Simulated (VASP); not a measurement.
# Rh (Fd-3m) in VASP: further runs

Rh is run at these levels: r2SCAN; tasks: single point, relaxation of cell and atoms.

Everything below comes from runs of VASP 6.6.1. Logs are shortened: lines on timing, memory, paths and dates and some standing lists are left out, and cuts for length are marked.

## 1. The cell of the first run

The structure is cubic, space group Fd-3m (No. 227). Conventional cell: a = 5.604 Å, b = 5.604 Å, c = 5.604 Å, α = 90.00°, β = 90.00°, γ = 90.00°. Rh (site symmetry -43m) has 4 Rh at 2.43 Å within 3.2 Å.

This isn't the form of Rh at room conditions, which is fcc.

## 2. Single point, r2SCAN, collinear spin, ferromagnetic start (22.00 Å³/atom)

Contents of POSCAR:

```
Rh
1.0
    0.0000000000      2.8021128206      2.8021128206
    2.8021128206      0.0000000000      2.8021128206
    2.8021128206      2.8021128206      0.0000000000
Rh
2
Direct
    0.1250000000      0.1250000000      0.1250000000
    0.8750000000      0.8750000000      0.8750000000
```

Contents of INCAR.step1:

```
PREC = Accurate
ENCUT = 520
ISMEAR = -1
SIGMA = 0.05
LREAL = F
LASPH = T
NELM = 150
ISPIN = 2
MAGMOM = 1 1
LMAXMIX = 4
NBANDS = 26
GGA = PE
ALGO = Normal
EDIFF = 1E-4
LWAVE = T
LCHARG = F
```

Contents of INCAR.step2:

```
PREC = Accurate
ENCUT = 520
EDIFF = 1E-7
ISMEAR = -1
SIGMA = 0.05
LREAL = F
LASPH = T
NELM = 150
ALGO = Normal
ISIF = 2
LWAVE = F
LCHARG = T
ISPIN = 2
MAGMOM = 1 1
LORBIT = 11
LMAXMIX = 4
METAGGA = R2SCAN
LMIXTAU = T
LELF = T
LVHAR = T
NBANDS = 26
ISTART = 1
```

Contents of KPOINTS:

```
Automatic mesh
0
Gamma
  11 11 11
```

Potentials or basis: VASP PAW PBE potentials, release 64 (Rh_pv).

On the command line:

```
$ cat potpaw_PBE.64/Rh_pv/POTCAR > POTCAR
$ cp INCAR.step1 INCAR
$ mpirun -np 1 vasp_std > vasp.out
$ cp INCAR.step2 INCAR
$ mpirun -np 1 vasp_std > vasp.out
```

OUTCAR:

```text
PREC = Accurate
   ENCUT = 520
   EDIFF = 1E-7
   ISMEAR = -1
   LREAL = F
   LASPH = T
   NELM = 150
   ISIF = 2
   ISPIN = 2
   LORBIT = 11
   METAGGA = R2SCAN
   ISTART = 1

 ion  position               nearest neighbor table
   1  0.125  0.125  0.125-   2 2.43   2 2.43   2 2.43   2 2.43
   2  0.875  0.875  0.875-   1 2.43   1 2.43   1 2.43   1 2.43

  LATTYP: Found a face centered cubic cell.
 ALAT       =     5.6042256412

  Lattice vectors:

 A1 = (   0.0000000000,   2.8021128206,   2.8021128206)
 A2 = (   2.8021128206,   0.0000000000,   2.8021128206)
 A3 = (   2.8021128206,   2.8021128206,   0.0000000000)

Analysis of symmetry for initial positions (statically):
=====================================================================
 Subroutine PRICEL returns:
 Original cell was already a primitive cell.

 Routine SETGRP: Setting up the symmetry group for a
 face centered cubic supercell.

 Subroutine GETGRP returns: Found 48 space group operations
 (whereof 12 operations were pure point group operations)
 out of a pool of 48 trial point group operations.

The static configuration has the point symmetry D_3d.
 The point group associated with its full space group is O_h .

Analysis of symmetry for dynamics (positions and initial velocities):
=====================================================================
 Subroutine PRICEL returns:
 Original cell was already a primitive cell.

 Routine SETGRP: Setting up the symmetry group for a
 face centered cubic supercell.

 Subroutine GETGRP returns: Found 48 space group operations
 (whereof 12 operations were pure point group operations)
 out of a pool of 48 trial point group operations.

The dynamic configuration has the point symmetry D_3d.
 The point group associated with its full space group is O_h .

Analysis of structural, dynamic, and magnetic symmetry:
=====================================================================
 Subroutine PRICEL returns:
 Original cell was already a primitive cell.

 Routine SETGRP: Setting up the symmetry group for a
 face centered cubic supercell.

 Subroutine GETGRP returns: Found 48 space group operations
 (whereof 12 operations were pure point group operations)
 out of a pool of 48 trial point group operations.

The overall configuration has the point symmetry D_3d.
 The point group associated with its full space group is O_h .

 Subroutine INISYM returns: Found 48 space group operations
 (whereof 12 operations are pure point group operations),
 and found     1 'primitive' translations

----------------------------------------------------------------------------------------

                                     Primitive cell

  volume of cell :      44.0035

  direct lattice vectors                    reciprocal lattice vectors
     0.000000000  2.802112821  2.802112821    -0.178436784  0.178436784  0.178436784
     2.802112821  0.000000000  2.802112821     0.178436784 -0.178436784  0.178436784
     2.802112821  2.802112821  0.000000000     0.178436784  0.178436784 -0.178436784

  length of vectors
     3.962785954  3.962785954  3.962785954     0.309061576  0.309061576  0.309061576

  position of ions in fractional coordinates (direct lattice)
     0.125000000  0.125000000  0.125000000
     0.875000000  0.875000000  0.875000000

  ion indices of the primitive-cell ions
   primitive index   ion index
                 1           1
                 2           2

----------------------------------------------------------------------------------------

 KPOINTS: Automatic mesh

Automatic generation of k-mesh.
 Grid dimensions read from file:
 generate k-points for:   11   11   11

 Generating k-lattice:

  Cartesian coordinates                     Fractional coordinates (reciprocal lattice)
    -0.016221526  0.016221526  0.016221526     0.090909091  0.000000000  0.000000000
     0.016221526 -0.016221526  0.016221526     0.000000000  0.090909091  0.000000000
     0.016221526  0.016221526 -0.016221526     0.000000000  0.000000000  0.090909091

  Length of vectors
     0.028096507  0.028096507  0.028096507

  Shift w.r.t. Gamma in fractional coordinates (k-lattice)
     0.000000000  0.000000000  0.000000000

 Subroutine IBZKPT returns following result:
 ===========================================

 Found     56 irreducible k-points:

 Following reciprocal coordinates:
            Coordinates               Weight
  0.000000  0.000000  0.000000      1.000000
  0.090909  0.000000  0.000000      8.000000
  0.181818  0.000000  0.000000      8.000000
  0.272727  0.000000  0.000000      8.000000
  0.363636  0.000000  0.000000      8.000000
  0.454545  0.000000  0.000000      8.000000
[... 16 lines left out ...]
 -0.272727  0.181818  0.000000     24.000000
 -0.181818  0.181818  0.000000     12.000000
 [... further k-points ...]
   k-points           NKPTS =     56   k-points in BZ     NKDIM =     56   number of bands    NBANDS=     26
   number of dos      NEDOS =    301   number of ions     NIONS =      2
   total plane-waves  NPLWV =  27000
   dimension x,y,z NGX =    30 NGY =   30 NGZ =   30
   dimension x,y,z NGXF=    60 NGYF=   60 NGZF=   60
   ions per type =               2
   NGX,Y,Z   is equivalent  to a cutoff of  12.59, 12.59, 12.59 a.u.
   NGXF,Y,Z  is equivalent  to a cutoff of  25.17, 25.17, 25.17 a.u.
 SYSTEM =  unknown system
   PREC   = accura    normal or accurate (medium, high low for compatibility)
   ISTART =      1    job   : 0-new  1-cont  2-samecut
   ICHARG =      0    charge: 1-file 2-atom 10-const
   ISPIN  =      2    spin polarized calculation?
   LNONCOLLINEAR =      F non collinear calculations
   LSORBIT =      F    spin-orbit coupling
   LASPH  =      T    aspherical Exc in radial PAW
   ENCUT  =  520.0 eV  38.22 Ry    6.18 a.u.   7.37  7.37  7.37*2*pi/ulx,y,z
   NELM   =    150;   NELMIN=  2; NELMDL=  0     # of ELM steps
   EDIFF  = 0.1E-06   stopping-criterion for ELM
   LREAL  =      F    real-space projection
   EDIFFG = 0.1E-05   stopping-criterion for IOM
   NSW    =      0    number of steps for IOM
   IBRION =     -1    ionic relax: 0-MD 1-quasi-New 2-CG
   NFREE  =      0    steps in history (QN), initial steepest desc. (CG)
   ISIF   =      2    stress and relaxation
   ISYM   =      2    0-nonsym 1-usesym 2-fastsym
   POTIM  = 0.5000    time-step for ionic-motion
   TEBEG  =    0.0;   TEEND  =   0.0 temperature during run
   PSTRESS=    0.0 pullay stress
   NELECT =      30.0000    total number of electrons
   NUPDOWN=      -1.0000    fix difference up-down
   EMIN   =  10.00;   EMAX   =-10.00  energy-range for DOS
   EFERMI =   0.00;   METHOD = LEGACY
   ISMEAR =    -1;   SIGMA  =   0.05  broadening in eV -4-tet -1-fermi 0-gaus
   EFERMI_NEDOS =   21; number of points for ismear=-14 and -15
   IALGO  =     38    algorithm
   IMIX   =      4    mixing-type and parameters
     AMIX     =   0.40;   BMIX     =  1.00
     AMIX_MAG =   1.60;   BMIX_MAG =  1.00
  volume/ion in A,a.u.               =      22.00       148.48
  Fermi-wavevector in a.u.,A,eV,Ry     =   1.440853  2.722817 28.246470  2.076057
  Thomas-Fermi vector in A             =   2.559551
   LORBIT       =     11    0 simple, 1 ext, 2 COOP (PROOUT), +10 PAW based schemes
   METAGGA = R2SCAN    functional components
   LHFCALC =     F    Hartree Fock is set to
   AEXX    =    0.0000 exact exchange contribution
   IVDW    =     0    specifies the selected vdW correction
   LEPSILON=     F    determine dielectric tensor
   LRPA    =     F    only Hartree local field effects (RPA)
 spin polarized calculation
  energy-cutoff  :      520.00
  volume of cell :       44.00
 maximum number of plane-waves:      1243
 NGX is ok and might be reduce to    30

 number of electron      29.9999998 magnetization      -0.0021160

 Free energy of the ion-electron system (eV)
  ---------------------------------------------------
  ext. energy  EPLUGINS =         0.00000000
  ---------------------------------------------------
  free energy    TOTEN  =       -45.96541851 eV

  energy without entropy =      -45.93574211  energy(sigma->0) =      -45.95058031

 E-fermi :   5.6605     XC(G=0): -11.5379

 val. band max:        5.6433558025   @ k =   0.2727   0.0909   0.0000
 cond. band min:       5.6886551274   @ k =  -0.2727   0.2727   0.0000
 fundamental gap:      0.0452993249
 Fermi energy:         5.6605401981

 spin component 1

 k-point     1 :       0.0000    0.0000    0.0000
  band No.  band energies     occupation
      1     -42.7571      1.00000
      2     -42.7571      1.00000
      3     -42.7571      1.00000
      4     -42.1877      1.00000
      5     -42.1877      1.00000
      6     -42.1877      1.00000
[... 18 lines left out ...]
     25      19.0818      0.00000
     26      20.5961      0.00000
[... 644 lines left out ...]
      4     -42.2381      1.00000
      5     -42.1533      1.00000
      6     -42.1188      1.00000
[... 18 lines left out ...]
     25      21.3110      0.00000
     26      23.1377      0.00000

 [... further k-points ...]

 spin component 2

 k-point     1 :       0.0000    0.0000    0.0000
  band No.  band energies     occupation
      1     -42.7583      1.00000
      2     -42.7583      1.00000
      3     -42.7583      1.00000
      4     -42.1888      1.00000
      5     -42.1888      1.00000
      6     -42.1888      1.00000
[... 18 lines left out ...]
     25      19.0814      0.00000
     26      20.5957      0.00000
[... 644 lines left out ...]
      4     -42.2393      1.00000
      5     -42.1544      1.00000
      6     -42.1199      1.00000
[... 18 lines left out ...]
     25      21.3104      0.00000
     26      23.1374      0.00000

 [... further k-points ...]

------------------------ aborting loop because EDIFF is reached ----------------------------------------

  FORCE on cell =-STRESS in cart. coord.  units (eV):
  Direction    XX          YY          ZZ          XY          YZ          ZX
  --------------------------------------------------------------------------------------
  -------------------------------------------------------------------------------------
  Total       -2.4379242     -2.4379242     -2.4379242      0.0000000      0.0000000     -0.0000000
  in kB      -88.7654446    -88.7654446    -88.7654446      0.0000000      0.0000000     -0.0000000
  external PRESSURE =     -88.7654446 kB  Pullay stress =       0.0000000 kB

 VOLUME and BASIS-vectors are now :
 -----------------------------------------------------------------------------
  energy-cutoff  :      520.00
  volume of cell :       44.00
      direct lattice vectors                 reciprocal lattice vectors
     0.000000000  2.802112821  2.802112821    -0.178436784  0.178436784  0.178436784
     2.802112821  0.000000000  2.802112821     0.178436784 -0.178436784  0.178436784
     2.802112821  2.802112821  0.000000000     0.178436784  0.178436784 -0.178436784

 POSITION                                       TOTAL-FORCE (eV/Angst)
 -----------------------------------------------------------------------------------
      0.70053      0.70053      0.70053        -0.000000      0.000000      0.000000
      4.90370      4.90370      4.90370         0.000000     -0.000000     -0.000000
 -----------------------------------------------------------------------------------
    total drift:                               -0.000000      0.000000      0.000000

  FREE ENERGIE OF THE ION-ELECTRON SYSTEM (eV)
  ---------------------------------------------------
  free  energy   TOTEN  =       -45.9654185130 eV

  energy  without entropy=      -45.9357421117  energy(sigma->0) =      -45.95058031

 total charge

# of ion       s       p       d       tot
------------------------------------------
    1        0.447   6.193   7.131  13.770
    2        0.447   6.193   7.131  13.770
--------------------------------------------------
tot          0.894  12.386  14.261  27.541

 magnetization (x)

# of ion       s       p       d       tot
------------------------------------------
    1        0.000  -0.000  -0.001  -0.001
    2        0.000  -0.000  -0.001  -0.001
--------------------------------------------------
tot          0.000  -0.000  -0.002  -0.002
```

Wall time 5.3 min (1 thread of Intel Xeon Platinum 8488C (Sapphire Rapids), shared host); peak memory 0.25 GiB.

What came out:

```yaml
Free_energy: -45.9654 eV
Pressure: -8.9 GPa
Band_gap_on_the_k_mesh: zero (filled and empty bands overlap)
Net_moment: 0.00 μB per cell
Valence_electrons_inside_the_program's_atomic_spheres: Rh 13.77
```

Caveat: the cell stands under tension; the PAW data sets were made with another functional, which shifts forces and pressure a little.

(Part 1 of 2 ends here.)

The gap in the log of VASP goes by the Fermi energy; the results here count the filled bands.